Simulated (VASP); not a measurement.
Set up this calculation in VASP 6.6.1, as the native input.

| Quantity | Value |
| --- | --- |
| Task | single point |
| Functional | PBE |
| Potentials or basis | VASP PAW PBE potentials, release 64 (Si, Cm, O) |
| Cutoff | 520 eV |
| k mesh | 4 × 4 × 4 |
| Occupations | gaussian, width 0.05 eV |
| Spin | collinear spin |
| Starting moments | [0.0, 0.0, 6.0, 6.0, 0.0, 0.0, 0.0, 0.0, 0.0, 0.0, 0.0, 0.0] μB |
| Dipole correction | no |
| Further INCAR settings | ALGO = Normal; EDIFF = 1e-06; NBANDS = 62 |

The structure of CmSiO4 lies in POSCAR:

```
CmSiO4
1.0
   -3.5682490355      3.5682490355      3.2307776767
    3.5682490355     -3.5682490355      3.2307776767
    3.5682490355      3.5682490355     -3.2307776767
Si Cm O
2 2 8
Direct
    0.5000000000      0.5000000000      0.0000000000
    0.2500000000      0.7500000000      0.5000000000
    0.7500000000      0.2500000000      0.5000000000
    0.0000000000      0.0000000000      0.0000000000
    0.1361000000      0.3201000000      0.8160000000
    0.6139000000      0.9299000000      0.6840000000
    0.2459000000      0.9299000000      0.3160000000
    0.5041000000      0.3201000000      0.1840000000
    0.6799000000      0.8639000000      0.1840000000
    0.0701000000      0.7541000000      0.6840000000
    0.0701000000      0.3861000000      0.3160000000
    0.6799000000      0.4959000000      0.8160000000
```

The input as run:

INCAR

```
PREC     = Accurate       # precision mode
ENCUT    = 520            # plane-wave cutoff, eV
EDIFF    = 1E-6           # SCF threshold, eV
ISMEAR   = 0              # smearing method
SIGMA    = 0.05           # smearing width, eV
LREAL    = F              # projectors in reciprocal space
LASPH    = T              # aspherical terms in the spheres
NELM     = 150            # most SCF steps
ALGO     = Normal         # electronic algorithm
ISIF     = 2              # what is computed and relaxed
LWAVE    = F              # write WAVECAR
LCHARG   = T              # write CHGCAR
ISPIN    = 2              # spin polarisation
MAGMOM   = 0 0 6 6 0 0 0 0 0 0 0 0 # initial moments
LORBIT   = 11             # projections on sites
LMAXMIX  = 6              # l up to which the mixer works
GGA      = PE             # functional
LELF     = T              # ELF
LVHAR    = T            
NBANDS   = 62             # bands
```

KPOINTS

```
regular mesh
0
Gamma
  4 4 4
```

Potentials or basis: VASP PAW PBE potentials, release 64 (Si, Cm, O).

The run is started by

```sh
$ cat potpaw_PBE.64/Si/POTCAR potpaw_PBE.64/Cm/POTCAR potpaw_PBE.64/O/POTCAR > POTCAR
$ mpirun -np 1 vasp_std > vasp.out
```

Results of the run:

- Pressure: -12.4 GPa
- Largest force: 2.750 eV/Å
- Band gap on the k mesh: zero (filled and empty bands overlap)
- Net moment: 12.00 μB per cell
- Site moments: Si +0.02; Cm +6.20; O -0.09 μB
- Valence electrons inside the program's atomic spheres: Si 1.45; Cm 16.01; O 5.03

Caveat: the magnetic or orbital state may not be the lowest; the stress differs along the axes, from -16 to -10 GPa; spin-orbit coupling is left out, which moves the levels of the heavy elements; forces of over 1 eV/Å act on the atoms, so gaps and moduli don't describe the material at rest.

Run time: 3.5 min on 1 thread of Intel(R) Xeon(R) 6975P-C (Granite Rapids), on a shared host, peak memory 0.54 GiB.
